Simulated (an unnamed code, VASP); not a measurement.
**CaO: VASP beside the unnamed code**

POSCAR

```
CaO
1.0
    0.0000000000      2.3016481090      2.3016481090
    2.3016481090      0.0000000000      2.3016481090
    2.3016481090      2.3016481090      0.0000000000
Ca O
1 1
Direct
    0.0000000000      0.0000000000      0.0000000000
    0.5000000000      0.5000000000      0.5000000000
```

Contents of INCAR.step1:

```
PREC = Accurate
ENCUT = 520
EDIFF = 1E-5
ISMEAR = 0
SIGMA = 0.01
LREAL = False
LASPH = True
NELM = 80
ALGO = Normal
ISIF = 2
LWAVE = True
LCHARG = False
NBANDS = 15
GGA = PE
```

Contents of INCAR.step2:

```
PREC = Accurate
ENCUT = 520
EDIFF = 1E-7
ISMEAR = 0
SIGMA = 0.01
LREAL = False
LASPH = True
NELM = 80
ALGO = Normal
ISIF = 2
LWAVE = False
LCHARG = False
GGA = PE
LHFCALC = True
HFSCREEN = 0.2079
PRECFOCK = Normal
NBANDS = 15
ISTART = 1
```

File KPOINTS:

```
Automatic mesh
0
Gamma
  6 6 6
```

Input for the unnamed code:

```yaml
crystal:
  lattice:
    - [0.0, 2.301648109, 2.301648109]
    - [2.301648109, 0.0, 2.301648109]
    - [2.301648109, 2.301648109, 0.0]
  atoms:
    - { symbol: Ca, position: [0.0, 0.0, 0.0] }
    - { symbol: O, position: [0.5, 0.5, 0.5] }
kpoints:
  mp_grid: { grid: [6, 6, 6] }
  band_path:
    path:
      - [0.0, 0.0, 0.0]
      - [0.5, 0.0, 0.5]
      - [0.625, 0.25, 0.625]
      - [0.375, 0.375, 0.75]
      - [0.5, 0.5, 0.5]
      - [0.5, 0.25, 0.75]
      - [0.0, 0.5, 0.5]
    npoints: 1
hamiltonian:
  xc: hse06
scf:
  occupations: { method: fixed }
  n_extra_bands: 4
output:
  forces: true
  stress: true
  eigenvalues: true
```

Change from the starting cell: hydrostatic strain -4.0%.

Alike in both runs: task single point; functional HSE06; k mesh 6 × 6 × 6; no spin polarisation.

|  | VASP | unnamed code |
| --- | --- | --- |
| version | VASP 6.6.1 | unnamed code |
| potentials or method | VASP PAW PBE potentials, release 64 (Ca_sv, O) | plane waves, PAW |
| plane-wave cutoff (eV) | 520 | 420 |
| occupations | gaussian, width 0.01 eV | fixed |
| valence electrons in the cell | 16 | 16 |

VASP gave:

```
gap on the k mesh at the Fermi level (eV) : 5.24
pressure (GPa)                            : 19.9
```

**Question.** Estimate the unnamed code's values.

**Answer.** gap on the k mesh at the Fermi level (eV): 5.26; pressure (GPa): 18.6.

The unnamed code's warnings: stress exchange threshold loose, stress scf threshold loose.

How long it took:

- unnamed code: 20 s of wall time on 1 NVIDIA H100 GPU, with 2 threads of an AMD EPYC 7R13 (Zen 3).

Each time is that of a single run on a host shared with other jobs, which can slow it. A run may also have computed things that aren't shown. The unnamed code was a development build.
